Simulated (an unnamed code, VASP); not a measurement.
## Two plane-wave programs on MgSe

```
CELL_PARAMETERS angstrom
0.01855 2.97966 2.96111
2.97966 0.01855 2.96111
2.99822 2.99822 0.00000
ATOMIC_POSITIONS crystal
Mg 0.00120 0.00120 0.99880
Se 0.24880 0.24880 0.25120
```

Change from the starting cell: strained cell.

Alike in both runs: functional PBEsol; k mesh 6 × 6 × 6; occupations gaussian, width 0.02 eV; no spin polarisation.

The unnamed code relaxed the structure, and its values are those at the end. VASP's run is a single point on that final structure, the one shown.

|  | VASP | unnamed code |
| --- | --- | --- |
| version | VASP 6.6.1 | unnamed code |
| potentials or method | VASP PAW PBE potentials, release 64 (Mg, Se) | scalar-relativistic, plane waves, PAW |
| plane-wave cutoff (eV) | 600 | 420 |
| valence electrons in the cell | 8 | 26 |

```tsv
	VASP	unnamed code	unnamed code less VASP
gap on the k mesh at the Fermi level (eV)	2.47	2.46	-0.002
least direct gap on the mesh (eV)	2.47	2.46	-0.002
pressure (GPa)	-0.2	-0.2	0.00
```

VASP's potentials were made for PBE, not for PBEsol, and the unnamed code warns of the same on its side. VASP's potentials hold 8 valence electrons a cell and the unnamed code's 26, so a difference there can come from the potentials and not from the codes. The unnamed code's warnings: stress scf threshold loose.

Cost of the runs:

|  | unnamed code | VASP |
| --- | --- | --- |
| wall time | 1.9 s | not given |
| run on | 4 threads | 1 core |
| processor | Intel Xeon 6975P-C (Granite Rapids) | Intel Xeon 8259CL |
| launch command | `dft run input.yaml --threads 4 --pin off --max-ram 10240MiB --backend cpu --events-out ev --progress --plain --runs-dir out` | `mpirun -np 1 vasp_std > vasp.out` |

Each time is that of a single run on a shared host, so it is rough. The unnamed code's time covers its whole relaxation, of 4 steps. The unnamed code was a development build. These times show the scale of the cost.
